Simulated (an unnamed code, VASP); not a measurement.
## C18Br in VASP and in the unnamed code

```xyz
19
Lattice="7.3980 0.0000 0.0000 -3.6990 6.4069 0.0000 0.0000 0.0000 11.0000" Properties=species:S:1:pos:R:3 pbc="T T T"
C     0.0026   -0.0471    0.9297
C     1.2350    0.6645    0.9346
C    -1.2293    2.0873    0.9488
C     0.0017    2.7999    0.9320
C    -2.4640    4.2256    0.9479
C    -1.2312    4.9354    0.9323
C     2.4674   -0.0471    0.9297
C     3.7010    0.6647    0.9323
C     1.2350    2.0875    0.9305
C     2.4683    2.7999    0.9320
C     0.0025    4.2241    0.9331
C     1.2350    4.9357    0.9325
C     4.9340   -0.0481    0.9328
C     6.1671    0.6647    0.9322
C     3.6993    2.0873    0.9488
C     4.9340    2.8000    0.9865
C     2.4676    4.2241    0.9331
C     3.7013    4.9354    0.9323
Br    4.9328    2.8040    3.9089
```

Alike in both runs: functional PBE; dispersion D3(BJ); k mesh 2 × 2 × 1; occupations gaussian, width 0.05 eV; collinear spin.

The unnamed code relaxed the structure, and its values are those at the end. VASP's run is a single point on that final structure, the one shown.

```csv
,VASP,unnamed code
version,VASP 6.6.1,unnamed code
potentials or method,"VASP PAW PBE potentials, release 64 (C, Br)","scalar-relativistic, plane waves, PAW"
plane-wave cutoff (eV),520,420
valence electrons in the cell,79,79
```

The unnamed code gave:

| Quantity | Value |
| --- | --- |
| rms of the force components (eV/Å) | 0.005 |
| net moment per atom (μB) | 0.00 |
| size of the moment on the site where the two differ most (μB) | 0.04 |

Question: Estimate VASP's values.

Answer: rms of the force components (eV/Å): 0.004; net moment per atom (μB): 0.00; size of the moment on the site where the two differ most (μB): 0.04.

Site moments also hang on the region over which each program counts them. The unnamed code's warnings: filled band counts differ across k points, seeded moment not kept.

The k mesh is coarse, so the values compare programs but aren't converged.

Cost of the runs:

|  | VASP | unnamed code |
| --- | --- | --- |
| wall time | not given | 151 s |
| run on | 1 core | 2 threads |
| processor | AMD EPYC 7R13 (Zen 3) | Intel Xeon Platinum 8259CL (Skylake/Cascade Lake) |
| launch command | `mpirun -np 1 vasp_std > vasp.out` | `dft run input.yaml --threads 2 --pin off --max-ram 5120MiB --backend cpu --events-out ev --progress --plain --runs-dir out` |

Each run was timed once on a host shared with other jobs, which can slow it. The unnamed code's time covers its whole relaxation, of 11 steps. The unnamed code was a development build. These times show the scale of the cost.
